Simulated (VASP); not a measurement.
# Fe2O (antifluorite type) (Fm-3m) in VASP: single point with PBE

Aim: the single point of Fe2O (antifluorite type) with PBE.

Program: VASP 6.6.1. These are calculated values, not measurements. Logs are shortened: lines on timing, memory, paths and dates and some standing lists are left out, and cuts for length are marked.

## (1) The cell of the first run

It takes space group Fm-3m (No. 225, cubic). Conventional cell: a = 4.866 Å, b = 4.866 Å, c = 4.866 Å, α = 90.00°, β = 90.00°, γ = 90.00°. Within 2.8 Å of Fe (site symmetry -43m) lie 4 O at 2.11 Å and 6 Fe at 2.43 Å. O (site symmetry m-3m) has 8 Fe at 2.11 Å within 2.8 Å.

## (2) Single point, PBE

File INCAR:

```
SYSTEM = Fe2O
  PREC = Accurate
  ENCUT = 520
  EDIFF = 1E-6
  ISMEAR = -1
  SIGMA = 0.06122561905347299
  LREAL = .FALSE.
  LASPH = .TRUE.
  NELM = 60
  ALGO = Normal
  ISIF = 2
  LWAVE = .FALSE.
  LCHARG = .TRUE.
  GGA = PE
  LELF = .TRUE.
  LVHAR = .TRUE.
  NBANDS = 18
```

File KPOINTS:

```
regular mesh
0
G
  38 38 38
  0 0 0
```

File POSCAR:

```
Fe2O
1.0
    0.0000000000      2.4330510158      2.4330510158
    2.4330510158      0.0000000000      2.4330510158
    2.4330510158      2.4330510158      0.0000000000
Fe O
2 1
Direct
    0.2500000000      0.2500000000      0.2500000000
    0.7500000000      0.7500000000      0.7500000000
    0.0000000000      0.0000000000      0.0000000000
```

Potentials or basis: VASP PAW PBE potentials, release 64 (Fe, O).

Launch:

```console
cat potpaw_PBE.64/Fe/POTCAR potpaw_PBE.64/O/POTCAR > POTCAR
mpirun -np 1 vasp_std > vasp.out
```

OUTCAR:

```text
SYSTEM = Fe2O
   PREC = Accurate
   ENCUT = 520
   EDIFF = 1E-6
   ISMEAR = -1
   LREAL = .FALSE.
   LASPH = .TRUE.
   NELM = 60
   ISIF = 2
   GGA = PE

 ion  position               nearest neighbor table
   1  0.250  0.250  0.250-   3 2.11   3 2.11   3 2.11   3 2.11   2 2.43   2 2.43   2 2.43   2 2.43
                             2 2.43   2 2.43
   2  0.750  0.750  0.750-   3 2.11   3 2.11   3 2.11   3 2.11   1 2.43   1 2.43   1 2.43   1 2.43
                             1 2.43   1 2.43
   3  0.000  0.000  0.000-   2 2.11   2 2.11   1 2.11   1 2.11   2 2.11   1 2.11   2 2.11   1 2.11

  LATTYP: Found a face centered cubic cell.
 ALAT       =     4.8661020316

  Lattice vectors:

 A1 = (   0.0000000000,   2.4330510158,   2.4330510158)
 A2 = (   2.4330510158,   0.0000000000,   2.4330510158)
 A3 = (   2.4330510158,   2.4330510158,   0.0000000000)

Analysis of symmetry for initial positions (statically):
=====================================================================
 Subroutine PRICEL returns:
 Original cell was already a primitive cell.

 Routine SETGRP: Setting up the symmetry group for a
 face centered cubic supercell.

 Subroutine GETGRP returns: Found 48 space group operations
 (whereof 48 operations were pure point group operations)
 out of a pool of 48 trial point group operations.

The static configuration has the point symmetry O_h .

Analysis of symmetry for dynamics (positions and initial velocities):
=====================================================================
 Subroutine PRICEL returns:
 Original cell was already a primitive cell.

 Routine SETGRP: Setting up the symmetry group for a
 face centered cubic supercell.

 Subroutine GETGRP returns: Found 48 space group operations
 (whereof 48 operations were pure point group operations)
 out of a pool of 48 trial point group operations.

The dynamic configuration has the point symmetry O_h .

 Subroutine INISYM returns: Found 48 space group operations
 (whereof 48 operations are pure point group operations),
 and found     1 'primitive' translations

----------------------------------------------------------------------------------------

                                     Primitive cell

  volume of cell :      28.8060

  direct lattice vectors                    reciprocal lattice vectors
     0.000000000  2.433051016  2.433051016    -0.205503295  0.205503295  0.205503295
     2.433051016  0.000000000  2.433051016     0.205503295 -0.205503295  0.205503295
     2.433051016  2.433051016  0.000000000     0.205503295  0.205503295 -0.205503295

  length of vectors
     3.440853744  3.440853744  3.440853744     0.355942148  0.355942148  0.355942148

  position of ions in fractional coordinates (direct lattice)
     0.250000000  0.250000000  0.250000000
     0.750000000  0.750000000  0.750000000
     0.000000000  0.000000000  0.000000000

  ion indices of the primitive-cell ions
   primitive index   ion index
                 1           1
                 2           2
                 3           3

----------------------------------------------------------------------------------------

 KPOINTS: regular mesh

Automatic generation of k-mesh.
 Grid dimensions read from file:
 generate k-points for:   38   38   38

 Generating k-lattice:

  Cartesian coordinates                     Fractional coordinates (reciprocal lattice)
    -0.005407981  0.005407981  0.005407981     0.026315789  0.000000000  0.000000000
     0.005407981 -0.005407981  0.005407981     0.000000000  0.026315789  0.000000000
     0.005407981  0.005407981 -0.005407981     0.000000000  0.000000000  0.026315789

  Length of vectors
     0.009366899  0.009366899  0.009366899

  Shift w.r.t. Gamma in fractional coordinates (k-lattice)
     0.000000000  0.000000000  0.000000000

 Subroutine IBZKPT returns following result:
 ===========================================

 Found   1440 irreducible k-points:

 Following reciprocal coordinates:
            Coordinates               Weight
  0.000000  0.000000  0.000000      1.000000
  0.026316  0.000000  0.000000      8.000000
  0.052632  0.000000  0.000000      8.000000
  0.078947  0.000000  0.000000      8.000000
  0.105263  0.000000  0.000000      8.000000
  0.131579  0.000000  0.000000      8.000000
[... 16 lines left out ...]
  0.078947  0.026316  0.000000     24.000000
  0.105263  0.026316  0.000000     24.000000
 [... further k-points ...]
   k-points           NKPTS =   1440   k-points in BZ     NKDIM =   1440   number of bands    NBANDS=     18
   number of dos      NEDOS =    301   number of ions     NIONS =      3
   total plane-waves  NPLWV =  21952
   dimension x,y,z NGX =    28 NGY =   28 NGZ =   28
   dimension x,y,z NGXF=    56 NGYF=   56 NGZF=   56
   ions per type =               2   1
   NGX,Y,Z   is equivalent  to a cutoff of  13.53, 13.53, 13.53 a.u.
   NGXF,Y,Z  is equivalent  to a cutoff of  27.06, 27.06, 27.06 a.u.
 SYSTEM =  Fe2O
   PREC   = accura    normal or accurate (medium, high low for compatibility)
   ISTART =      0    job   : 0-new  1-cont  2-samecut
   ICHARG =      2    charge: 1-file 2-atom 10-const
   ISPIN  =      1    spin polarized calculation?
   LNONCOLLINEAR =      F non collinear calculations
   LSORBIT =      F    spin-orbit coupling
   LASPH  =      T    aspherical Exc in radial PAW
   ENCUT  =  520.0 eV  38.22 Ry    6.18 a.u.   6.40  6.40  6.40*2*pi/ulx,y,z
   NELM   =     60;   NELMIN=  2; NELMDL= -5     # of ELM steps
   EDIFF  = 0.1E-05   stopping-criterion for ELM
   LREAL  =      F    real-space projection
[... 7 lines left out ...]
   TEBEG  =    0.0;   TEEND  =   0.0 temperature during run
   PSTRESS=    0.0 pullay stress
   NELECT =      22.0000    total number of electrons
   NUPDOWN=      -1.0000    fix difference up-down
   EMIN   =  10.00;   EMAX   =-10.00  energy-range for DOS
   EFERMI =   0.00;   METHOD = LEGACY
   ISMEAR =    -1;   SIGMA  =   0.06  broadening in eV -4-tet -1-fermi 0-gaus
   EFERMI_NEDOS =   21; number of points for ismear=-14 and -15
   IALGO  =     38    algorithm
   IMIX   =      4    mixing-type and parameters
     AMIX     =   0.40;   BMIX     =  1.00
     AMIX_MAG =   1.60;   BMIX_MAG =  1.00
  volume/ion in A,a.u.               =       9.60        64.80
  Fermi-wavevector in a.u.,A,eV,Ry     =   1.496423  2.827830 30.467298  2.239283
  Thomas-Fermi vector in A             =   2.608442
   LORBIT       =      0    0 simple, 1 ext, 2 COOP (PROOUT), +10 PAW based schemes
   GGA     = PE    functional components
   LHFCALC =     F    Hartree Fock is set to
   AEXX    =    0.0000 exact exchange contribution
   IVDW    =     0    specifies the selected vdW correction
   LEPSILON=     F    determine dielectric tensor
   LRPA    =     F    only Hartree local field effects (RPA)
 non-spin polarized calculation
  energy-cutoff  :      520.00
  volume of cell :       28.81
 maximum number of plane-waves:       792
 NGX is ok and might be reduce to    28
   NGX = 13   NGY = 13   NGZ = 13

 number of electron      22.0000010 magnetization

 Free energy of the ion-electron system (eV)
  ---------------------------------------------------
  ext. energy  EPLUGINS =         0.00000000
  ---------------------------------------------------
  free energy    TOTEN  =       -19.80388246 eV

  energy without entropy =      -19.73015528  energy(sigma->0) =      -19.76701887

 E-fermi :   6.9568     XC(G=0): -13.0437

 val. band max:        6.9565701004   @ k =   0.3684   0.0789   0.0000
 cond. band min:       6.9570551879   @ k =  -0.2368   0.2895   0.1316
 fundamental gap:      0.0004850875
 Fermi energy:         6.9568305605

 k-point     1 :       0.0000    0.0000    0.0000
  band No.  band energies     occupation
      1     -14.6903      2.00000
      2      -0.8581      2.00000
      3      -0.8581      2.00000
      4      -0.8581      2.00000
      5       3.5330      2.00000
      6       3.5330      2.00000
[... 10 lines left out ...]
     17      16.3142      0.00000
     18      16.3142      0.00000

 k-point     2 :       0.0263    0.0000    0.0000
  band No.  band energies     occupation
      1     -14.6876      2.00000
      2      -0.8710      2.00000
      3      -0.8552      2.00000
      4      -0.8552      2.00000
      5       3.5383      2.00000
      6       3.5383      2.00000
[... 10 lines left out ...]
     17      16.3325      0.00000
     18      16.3325      0.00000

 k-point     3 :       0.0526    0.0000    0.0000
  band No.  band energies     occupation
      1     -14.6796      2.00000
      2      -0.9081      2.00000
      3      -0.8466      2.00000
      4      -0.8466      2.00000
      5       3.5542      2.00000
      6       3.5542      2.00000
[... 10 lines left out ...]
     17      16.3865      0.00000
     18      16.3865      0.00000

 k-point     4 :       0.0789    0.0000    0.0000
  band No.  band energies     occupation
      1     -14.6665      2.00000
      2      -0.9656      2.00000
      3      -0.8326      2.00000
      4      -0.8326      2.00000
      5       3.5807      2.00000
      6       3.5807      2.00000
[... 10 lines left out ...]
     17      16.4731      0.00000
     18      16.4731      0.00000

 k-point     5 :       0.1053    0.0000    0.0000
  band No.  band energies     occupation
      1     -14.6485      2.00000
      2      -1.0378      2.00000
      3      -0.8134      2.00000
      4      -0.8134      2.00000
      5       3.6179      2.00000
      6       3.6179      2.00000
[... 10 lines left out ...]
     17      16.5875      0.00000
     18      16.5875      0.00000

 k-point     6 :       0.1316    0.0000    0.0000
  band No.  band energies     occupation
      1     -14.6263      2.00000
      2      -1.1188      2.00000
      3      -0.7894      2.00000
      4      -0.7894      2.00000
      5       3.6658      2.00000
      6       3.6658      2.00000
[... 10 lines left out ...]
     17      16.7234      0.00000
     18      16.7234      0.00000

 k-point     7 :       0.1579    0.0000    0.0000
  band No.  band energies     occupation
      1     -14.6003      2.00000
      2      -1.2033      2.00000
      3      -0.7614      2.00000
      4      -0.7614      2.00000
      5       3.7244      2.00000
      6       3.7244      2.00000
[... 10 lines left out ...]
     17      16.8733      0.00000
     18      16.8733      0.00000

 k-point     8 :       0.1842    0.0000    0.0000
  band No.  band energies     occupation
      1     -14.5712      2.00000
      2      -1.2866      2.00000
      3      -0.7299      2.00000
      4      -0.7299      2.00000
      5       3.7937      2.00000
      6       3.7937      2.00000
[... 10 lines left out ...]
     17      17.0288      0.00000
     18      17.0288      0.00000
[... 229 lines left out ...]
     17      17.7211      0.00000
     18      17.7211      0.00000

 k-point    20 :       0.5000    0.0000    0.0000
  band No.  band energies     occupation
      1     -14.2901      2.00000
      2      -1.7072      2.00000
      3      -0.4112      2.00000
      4      -0.4112      2.00000
      5       4.9800      2.00000
      6       5.0818      2.00000
[... 10 lines left out ...]
     17      17.7207      0.00000
     18      17.7207      0.00000

 k-point    21 :       0.0263    0.0263    0.0000
  band No.  band energies     occupation
      1     -14.6867      2.00000
      2      -0.8779      2.00000
      3      -0.8529      2.00000
      4      -0.8529      2.00000
      5       3.5369      2.00000
      6       3.5432      2.00000
[... 10 lines left out ...]
     17      16.2993      0.00000
     18      16.3239      0.00000

 k-point    22 :       0.0526    0.0263    0.0000
  band No.  band energies     occupation
      1     -14.6805      2.00000
      2      -0.9081      2.00000
      3      -0.8462      2.00000
      4      -0.8449      2.00000
      5       3.5461      2.00000
      6       3.5585      2.00000
[... 10 lines left out ...]
     17      16.3029      0.00000
     18      16.3967      0.00000

 k-point    23 :       0.0789    0.0263    0.0000
  band No.  band energies     occupation
      1     -14.6691      2.00000
      2      -0.9585      2.00000
      3      -0.8353      2.00000
      4      -0.8314      2.00000
      5       3.5659      2.00000
      6       3.5843      2.00000
[... 10 lines left out ...]
     17      16.3418      0.00000
     18      16.5103      0.00000

 k-point    24 :       0.1053    0.0263    0.0000
  band No.  band energies     occupation
      1     -14.6527      2.00000
      2      -1.0251      2.00000
      3      -0.8192      2.00000
      4      -0.8127      2.00000
      5       3.5963      2.00000
      6       3.6206      2.00000
[... 10 lines left out ...]
     17      16.4125      0.00000
     18      16.6513      0.00000

 [... further k-points ...]
[... 5 lines left out ...]
  --------------------------------------------------------------------------------------
  -------------------------------------------------------------------------------------
  Total        0.8581804      0.8581804      0.8581804      0.0000000     -0.0000000     -0.0000000
  in kB       47.7315513     47.7315513     47.7315513      0.0000000     -0.0000000     -0.0000000
  external PRESSURE =      47.7315513 kB  Pullay stress =       0.0000000 kB

 VOLUME and BASIS-vectors are now :
 -----------------------------------------------------------------------------
  energy-cutoff  :      520.00
  volume of cell :       28.81
      direct lattice vectors                 reciprocal lattice vectors
     0.000000000  2.433051016  2.433051016    -0.205503295  0.205503295  0.205503295
     2.433051016  0.000000000  2.433051016     0.205503295 -0.205503295  0.205503295
     2.433051016  2.433051016  0.000000000     0.205503295  0.205503295 -0.205503295

 POSITION                                       TOTAL-FORCE (eV/Angst)
 -----------------------------------------------------------------------------------
      1.21653      1.21653      1.21653        -0.000000     -0.000000     -0.000000
      3.64958      3.64958      3.64958         0.000000      0.000000      0.000000
      0.00000      0.00000      0.00000         0.000000      0.000000     -0.000000
 -----------------------------------------------------------------------------------
    total drift:                                0.000000      0.000000      0.000000

  FREE ENERGIE OF THE ION-ELECTRON SYSTEM (eV)
  ---------------------------------------------------
  free  energy   TOTEN  =       -19.8038824612 eV

  energy  without entropy=      -19.7301552826  energy(sigma->0) =      -19.76701887
```

It took 7.2 min on 1 thread of Intel Xeon Platinum 8488C (Sapphire Rapids), shared host; peak memory 0.75 GiB.

What came out:

```yaml
Free_energy: -19.8039 eV
Pressure: 4.8 GPa
Band_gap_on_the_k_mesh: zero (bands 11 and 12 overlap by 1.10 eV)
```

Caveat: the cell stands under pressure; the run has no spin polarisation. With open d or f shells a metallic result of PBE can be an artefact of self-interaction; +U or a hybrid may open a gap.
